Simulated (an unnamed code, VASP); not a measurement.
**One calculation of Sn, two programs**

File INCAR:

```
PREC = Accurate
ENCUT = 400
EDIFF = 1E-6
ISMEAR = 0
SIGMA = 0.1
LREAL = F
LASPH = T
NELM = 120
ALGO = Normal
ISIF = 2
LWAVE = F
LCHARG = T
GGA = PE
LELF = T
LVHAR = T
NBANDS = 28
GGA_COMPAT = F
```

KPOINTS

```
regular mesh
0
Gamma
  6 6 8
```

The input POSCAR:

```
Sn
1.0
    7.6985184583      0.0000000000      0.0000000000
   -3.8492592291      6.6671125564      0.0000000000
    0.0000000000      0.0000000000      4.2164050000
Sn
3
Direct
    0.7533487500      0.7533487500      0.5000000000
    0.0000000000      0.2466512500      0.5000000000
    0.2466512500      0.0000000000      0.5000000000
```

Input for the unnamed code:

```yaml
crystal:
  lattice:
    - [7.6985184583, 0.0, 0.0]
    - [-3.8492592291, 6.6671125564, 0.0]
    - [0.0, 0.0, 4.216405]
  atoms:
    - { symbol: Sn, position: [0.75334875, 0.75334875, 0.5] }
    - { symbol: Sn, position: [0.0, 0.24665125, 0.5] }
    - { symbol: Sn, position: [0.24665125, 0.0, 0.5] }
basis:
  ecutwfc: 500
  fft_grid_basis: typed
kpoints:
  mp_grid: { grid: [6, 6, 8] }
hamiltonian:
  xc: pbe
  pseudopotentials: { kind: paw }
scf:
  occupations: { method: gaussian, width: 0.1 }
output:
  forces: true
  stress: true
  eigenvalues: true
  bader: true
  write_density: true
  volumetric_format: npy
```

Alike in both runs: task single point; functional PBE; k mesh 6 × 6 × 8; occupations gaussian, width 0.1 eV; no spin polarisation.

```csv
,VASP,unnamed code
version,VASP 6.6.1,unnamed code
potentials or method,"VASP PAW PBE potentials, release 64 (Sn_d), cutoff 400 eV","scalar-relativistic, plane waves, PAW"
valence electrons in the cell,42,42
```

```tsv
	VASP	unnamed code	unnamed code less VASP
gap on the k mesh at the Fermi level (eV)	none	none	-
rms of the force components (eV/Å)	0.606	0.609	+0.0028
```

Atom by atom the forces differ by 0.003 eV/Å (rms over components). A gap of «none» marks a metal or a gap that the smearing closes.

How long it took:

|  | unnamed code | VASP |
| --- | --- | --- |
| wall time | 33 s | not given |
| run on | 2 threads | 1 core |
| processor | Intel Xeon at 2.5 GHz (Skylake/Cascade Lake) | AMD EPYC 7R13 |
| launch command | `dft run input.yaml --threads 2 --pin off --max-ram 4096MiB --backend cpu --events-out ev --progress --plain --runs-dir out` | `mpirun -np 1 vasp_std > vasp.out` |

Each run was timed once on a host shared with other jobs, which can slow it. A time includes anything else that the run computed. The unnamed code was a development build. These times show the scale of the cost.
